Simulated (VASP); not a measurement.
Set up this calculation in VASP 6.6.1, as the native input.

```
Task                   : single point
Functional             : LDA
Potentials or basis    : VASP PAW LDA potentials, release 64 (Ag)
Cutoff                 : 500 eV
k mesh                 : 16 × 16 × 16
Occupations            : fermi-dirac, width 0.15 eV
Spin                   : no spin polarisation
Dipole correction      : no
Further INCAR settings : ALGO = Normal; EDIFF = 1e-06; NBANDS = 12
```

The structure of Ag lies in POSCAR:

```
Ag
1.0
   -1.5913231702      1.5913231702      1.5913231702
    1.5913231702     -1.5913231702      1.5913231702
    1.5913231702      1.5913231702     -1.5913231702
Ag
1
Direct
    0.0000000000      0.0000000000      0.0000000000
```

This isn't the form of Ag at room conditions, which is fcc.

The input as run:

INCAR

```
PREC = Accurate
ENCUT = 500
EDIFF = 1E-6
ISMEAR = -1
SIGMA = 0.15
LREAL = False
LASPH = True
NELM = 120
ALGO = Normal
ISIF = 2
LWAVE = False
LCHARG = False
GGA = CA
NBANDS = 12
GGA_COMPAT = False
```

KPOINTS

```
Automatic mesh
0
Gamma
  16 16 16
```

Potentials or basis: VASP PAW LDA potentials, release 64 (Ag).

Command:

```bash
$ cat potpaw_LDA.64/Ag/POTCAR > POTCAR
$ mpirun -np 1 vasp_std > vasp.out
```

Results of the run:

```json
{"Pressure": "0.2 GPa", "Band gap on the k mesh": "zero (an odd number of electrons rules out a gap without spin polarisation)"}
```

It took 27 s on 1 thread of Intel Xeon 8259CL, with other jobs on the host, peak memory 0.14 GiB.
